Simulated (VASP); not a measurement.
# Zn in VASP: single point with PBEsol

Aim: the single point of Zn with PBEsol.

Everything below comes from runs of VASP 6.6.1. Logs are shortened: lines on timing, memory, paths and dates and some standing lists are left out, and cuts for length are marked.

## 1. The cell of the first run

The cell holds a slab with vacuum, 3 atoms: a = 2.714 Å, b = 2.714 Å, c = 17.838 Å, α = 90.00°, β = 90.00°, γ = 90.00°.

## 2. Single point, PBEsol

The input, INCAR:

```
SYSTEM = Zn
  ALGO = Normal
  DIPOL = 0.5 0.5 0.500
  EDIFF = 1E-6
  ENCUT = 400
  GGA = PS
  GGA_COMPAT = .FALSE.
  IDIPOL = 3
  ISIF = 2
  ISMEAR = 0
  LASPH = .TRUE.
  LCHARG = .FALSE.
  LDIPOL = .TRUE.
  LREAL = .FALSE.
  LWAVE = .FALSE.
  NBANDS = 25
  NELM = 120
  NELMDL = -8
  PREC = Accurate
  SIGMA = 0.1
```

The input, KPOINTS:

```
k-points
0
G
  11 11 1
  0 0 0
```

The input, POSCAR:

```
Zn
1.0
    2.7141835801      0.0000000000      0.0000000000
    0.0000000000      2.7141835801      0.0000000000
    0.0000000000      0.0000000000     17.8384352298
Zn
3
Direct
    0.5000000000      0.5000000000      0.3924111005
    0.0000000000      0.0000000000      0.5000000000
    0.5000000000      0.5000000000      0.6075888995
```

Potentials or basis: VASP PAW PBE potentials, release 64 (Zn).

Started as:

```bash
cat potpaw_PBE.64/Zn/POTCAR > POTCAR
mpirun -np 1 vasp_std > vasp.out
```

OUTCAR:

```text
SYSTEM = Zn
   EDIFF = 1E-6
   ENCUT = 400
   GGA = PS
   ISIF = 2
   ISMEAR = 0
   LASPH = .TRUE.
   LREAL = .FALSE.
   NELM = 120
   NELMDL = -8
   PREC = Accurate

 ion  position               nearest neighbor table
   1  0.500  0.500  0.392-   2 2.71   2 2.71   2 2.71   2 2.71
   2  0.000  0.000  0.500-   1 2.71   3 2.71   1 2.71   3 2.71   1 2.71   3 2.71   1 2.71   3 2.71

   3  0.500  0.500  0.608-   2 2.71   2 2.71   2 2.71   2 2.71

  LATTYP: Found a simple tetragonal cell.
 ALAT       =     2.7141835801
 C/A-ratio  =     6.5723023898

  Lattice vectors:

 A1 = (   2.7141835801,   0.0000000000,   0.0000000000)
 A2 = (   0.0000000000,   2.7141835801,   0.0000000000)
 A3 = (   0.0000000000,   0.0000000000,  17.8384352298)

Analysis of symmetry for initial positions (statically):
=====================================================================
 Subroutine PRICEL returns:
 Original cell was already a primitive cell.

 Routine SETGRP: Setting up the symmetry group for a
 simple tetragonal supercell.

 Subroutine GETGRP returns: Found 16 space group operations
 (whereof 16 operations were pure point group operations)
 out of a pool of 16 trial point group operations.

The static configuration has the point symmetry D_4h.

Analysis of symmetry for dynamics (positions and initial velocities):
=====================================================================
 Subroutine PRICEL returns:
 Original cell was already a primitive cell.

 Routine SETGRP: Setting up the symmetry group for a
 simple tetragonal supercell.

 Subroutine GETGRP returns: Found 16 space group operations
 (whereof 16 operations were pure point group operations)
 out of a pool of 16 trial point group operations.

The dynamic configuration has the point symmetry D_4h.

 Subroutine INISYM returns: Found 16 space group operations
 (whereof 16 operations are pure point group operations),
 and found     1 'primitive' translations

----------------------------------------------------------------------------------------

                                     Primitive cell

  volume of cell :     131.4121

  direct lattice vectors                    reciprocal lattice vectors
     2.714183580  0.000000000  0.000000000     0.368434916  0.000000000  0.000000000
     0.000000000  2.714183580  0.000000000     0.000000000  0.368434916  0.000000000
     0.000000000  0.000000000 17.838435230     0.000000000  0.000000000  0.056058729

[... 84 lines left out ...]
   NSW    =      0    number of steps for IOM
   IBRION =     -1    ionic relax: 0-MD 1-quasi-New 2-CG
   NFREE  =      0    steps in history (QN), initial steepest desc. (CG)
   ISIF   =      2    stress and relaxation
   ISYM   =      2    0-nonsym 1-usesym 2-fastsym
   POTIM  = 0.5000    time-step for ionic-motion
   TEBEG  =    0.0;   TEEND  =   0.0 temperature during run
   PSTRESS=    0.0 pullay stress
   NELECT =      36.0000    total number of electrons
   NUPDOWN=      -1.0000    fix difference up-down
   EMIN   =  10.00;   EMAX   =-10.00  energy-range for DOS
   EFERMI =   0.00;   METHOD = LEGACY
   ISMEAR =     0;   SIGMA  =   0.10  broadening in eV -4-tet -1-fermi 0-gaus
   EFERMI_NEDOS =   21; number of points for ismear=-14 and -15
   IALGO  =     38    algorithm
   IMIX   =      4    mixing-type and parameters
     AMIX     =   0.40;   BMIX     =  1.00
     AMIX_MAG =   1.60;   BMIX_MAG =  1.00
  volume/ion in A,a.u.               =      43.80       295.60
  Fermi-wavevector in a.u.,A,eV,Ry     =   1.063238  2.009229 15.381055  1.130476
  Thomas-Fermi vector in A             =   2.198716
   LORBIT       =      0    0 simple, 1 ext, 2 COOP (PROOUT), +10 PAW based schemes
   GGA     = PS    functional components
   LHFCALC =     F    Hartree Fock is set to
   AEXX    =    0.0000 exact exchange contribution
   IVDW    =     0    specifies the selected vdW correction
   LEPSILON=     F    determine dielectric tensor
   LRPA    =     F    only Hartree local field effects (RPA)
 non-spin polarized calculation
 Gauss-broadening in eV      SIGMA  =   0.10
  energy-cutoff  :      400.00
  volume of cell :      131.41
 maximum number of plane-waves:      2419
 NGX is ok and might be reduce to    18

 number of electron      35.9999872 magnetization

 dipolmoment           0.000000      0.000000     -0.000000 electrons x Angstroem

 Free energy of the ion-electron system (eV)
  ---------------------------------------------------
  ext. energy  EPLUGINS =         0.00000000
  ---------------------------------------------------
  free energy    TOTEN  =        -3.64993047 eV

  energy without entropy =       -3.64234699  energy(sigma->0) =       -3.64613873

 E-fermi :  -1.8614     XC(G=0):  -4.9671

 val. band max:       -1.8633908864   @ k =   0.0909   0.0909   0.0000
 cond. band min:      -1.7441013962   @ k =   0.3636   0.1818   0.0000
 fundamental gap:      0.1192894903
 Fermi energy:        -1.8613621278

 k-point     1 :       0.0000    0.0000    0.0000
  band No.  band energies     occupation
      1     -11.8380      2.00000
      2     -10.0919      2.00000
      3     -10.0510      2.00000
      4      -9.9448      2.00000
      5      -9.6385      2.00000
      6      -9.4831      2.00000
[... 577 lines left out ...]
     24       4.2380      0.00000
     25       4.3937      0.00000

------------------------ aborting loop because EDIFF is reached ----------------------------------------

 vacuum level on the upper side and lower side of the slab       (xc-potential included)        -0.009        -0.009

  FORCE on cell =-STRESS in cart. coord.  units (eV):
  Direction    XX          YY          ZZ          XY          YZ          ZX
  --------------------------------------------------------------------------------------
  -------------------------------------------------------------------------------------
  Total       -1.3949301     -1.3949301     -0.2307308      0.0000000      0.0000000      0.0000000
  in kB      -17.0070052    -17.0070052     -2.8130732      0.0000000      0.0000000      0.0000000
  external PRESSURE =     -12.2756945 kB  Pullay stress =       0.0000000 kB

 VOLUME and BASIS-vectors are now :
 -----------------------------------------------------------------------------
  energy-cutoff  :      400.00
  volume of cell :      131.41
      direct lattice vectors                 reciprocal lattice vectors
     2.714183580  0.000000000  0.000000000     0.368434916  0.000000000  0.000000000
     0.000000000  2.714183580  0.000000000     0.000000000  0.368434916  0.000000000
     0.000000000  0.000000000 17.838435230     0.000000000  0.000000000  0.056058729

 POSITION                                       TOTAL-FORCE (eV/Angst)
 -----------------------------------------------------------------------------------
      1.35709      1.35709      7.00000        -0.000000      0.000000      0.014140
      0.00000      0.00000      8.91922         0.000000     -0.000000      0.000000
      1.35709      1.35709     10.83844         0.000000      0.000000     -0.014140
 -----------------------------------------------------------------------------------
    total drift:                                0.000000      0.000000      0.000000

  FREE ENERGIE OF THE ION-ELECTRON SYSTEM (eV)
  ---------------------------------------------------
  free  energy   TOTEN  =        -3.6499304744 eV

  energy  without entropy=       -3.6423469892  energy(sigma->0) =       -3.64613873

 vacuum level on the upper side and lower side of the slab         2.370         2.370
```

OSZICAR:

```text
N       E                     dE             d eps       ncg     rms          rms(c)
DAV:   1     0.179768977959E+03    0.17977E+03   -0.15276E+04  1066   0.134E+03
DAV:   2     0.803254828983E+01   -0.17174E+03   -0.16869E+03  1143   0.300E+02
DAV:   3    -0.389398095637E+01   -0.11927E+02   -0.11888E+02  1138   0.983E+01
DAV:   4    -0.402572071876E+01   -0.13174E+00   -0.13171E+00  1271   0.107E+01
DAV:   5    -0.402668328429E+01   -0.96257E-03   -0.96255E-03  1194   0.685E-01
DAV:   6    -0.402669955815E+01   -0.16274E-04   -0.16274E-04  1256   0.817E-02
DAV:   7    -0.402669994386E+01   -0.38571E-06   -0.38576E-06  1105   0.102E-02
DAV:   8    -0.402669996074E+01   -0.16877E-07   -0.16794E-07   894   0.215E-03    0.482E+00
DAV:   9    -0.367578502991E+01    0.35091E+00   -0.16807E+00  1221   0.217E+01    0.350E+00
DAV:  10    -0.365808008486E+01    0.17705E-01   -0.78887E-02  1188   0.387E+00    0.183E+00
DAV:  11    -0.365031238959E+01    0.77677E-02   -0.14248E-02  1116   0.449E+00    0.306E-01
DAV:  12    -0.364982172808E+01    0.49066E-03   -0.35423E-03  1193   0.234E+00    0.534E-02
DAV:  13    -0.364988651321E+01   -0.64785E-04   -0.10876E-03  1264   0.454E-01    0.308E-02
DAV:  14    -0.364992215488E+01   -0.35642E-04   -0.34303E-04  1136   0.510E-01    0.247E-02
DAV:  15    -0.364992634624E+01   -0.41914E-05   -0.55736E-05  1143   0.349E-01    0.622E-03
DAV:  16    -0.364992785619E+01   -0.15099E-05   -0.14897E-05  1126   0.146E-01    0.487E-03
DAV:  17    -0.364993026043E+01   -0.24042E-05   -0.55677E-06  1090   0.315E-02    0.177E-03
DAV:  18    -0.364993047436E+01   -0.21393E-06   -0.45503E-07   718   0.875E-03
   1 F= -.36499305E+01 E0= -.36461387E+01  d E =-.758349E-02
```

stdout:

```text
POSCAR found type information on POSCAR Zn
 POSCAR found :  1 types and       3 ions
 scaLAPACK will be used
 -----------------------------------------------------------------------------
|                                                                             |
|                                                                             |
|     You enforced a specific xc type in the INCAR file but a different       |
|     I HOPE YOU KNOW WHAT YOU ARE DOING!                                     |
|                                                                             |
 -----------------------------------------------------------------------------

 LDA part: xc-table for (Slater+PW92), standard interpolation
 POSCAR, INCAR and KPOINTS ok, starting setup
 FFT: planning ... GRIDC
 FFT: planning ... GRID_SOFT
 FFT: planning ... GRID
 WAVECAR not read
 entering main loop
```

It took 33 s on 1 thread of Intel Xeon 8481C, shared host; peak memory 0.2 GiB.

Results:

```
Free energy            : -3.6499 eV
Largest force          : 0.014 eV/Å
Band gap on the k mesh : zero (bands 18 and 19 overlap by 2.09 eV)
```

Forces on the atoms (eV/Å):
```
Zn   0.000  0.000  0.014
Zn   0.000  0.000  0.000
Zn   0.000  0.000 -0.014
```

Caveat: the PAW data sets were made with another functional, which shifts forces and pressure a little.

The gap in the log of VASP goes by the Fermi energy; the results here count the filled bands.